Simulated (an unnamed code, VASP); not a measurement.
## BaAg2As2 in VASP and in the unnamed code

```
Ba Ag As
1.0
    -2.28514    2.28514    5.63285
     2.28514   -2.28514    5.63285
     2.28514    2.28514   -5.63285
Ba Ag As
1 2 2
Direct
  0.00000 0.00000 0.00000
  0.75000 0.25000 0.50000
  0.25000 0.75000 0.50000
  0.38465 0.38465 0.00000
  0.61535 0.61535 0.00000
```

Alike in both runs: functional r2SCAN; k mesh 8 × 8 × 8; occupations fermi-dirac, width 0.1 eV; no spin polarisation.

The unnamed code relaxed the structure, and its values are those at the end. VASP's run is a single point on that final structure, the one shown.

|  | VASP | unnamed code |
| --- | --- | --- |
| version | VASP 6.6.1 | unnamed code |
| potentials or method | VASP PAW PBE potentials, release 64 (Ba_sv, Ag, As) | PAW plane waves |
| plane-wave cutoff (eV) | 520 | 500 |
| valence electrons in the cell | 42 | 78 |

The unnamed code gave:

* gap on the k mesh at the Fermi level (eV): none
* pressure (GPa): 0.0
* rms of the force components (eV/Å): 0.002

Question: Which values does VASP return?

Answer: gap on the k mesh at the Fermi level (eV): none; pressure (GPa): 0.4; rms of the force components (eV/Å): 0.022.

VASP's potentials were made for PBE, not for r2SCAN. A gap of «none» marks a metal or a gap that the smearing closes. The functional is the same, so the differences come from potentials, cutoffs and numerics. VASP's potentials hold 42 valence electrons a cell and the unnamed code's 78, so a difference there can come from the potentials and not from the codes.

Neither program's run includes spin-orbit coupling.

How long it took:

|  | VASP | unnamed code |
| --- | --- | --- |
| wall time | not given | 131 s |
| run on | 1 core | 2 threads |
| processor | Intel Xeon 6975P-C (Granite Rapids) | Arm Neoverse V1 |
| launch command | `mpirun -np 1 vasp_std > vasp.out` | `dft run input.yaml --threads 2 --pin off --max-ram 5632MiB --backend cpu --events-out ev --progress --plain --runs-dir out` |

Each run was timed once on a host shared with other jobs, which can slow it. The unnamed code's time covers its whole relaxation, of 5 steps. The unnamed code was a development build. These times show the scale of the cost.
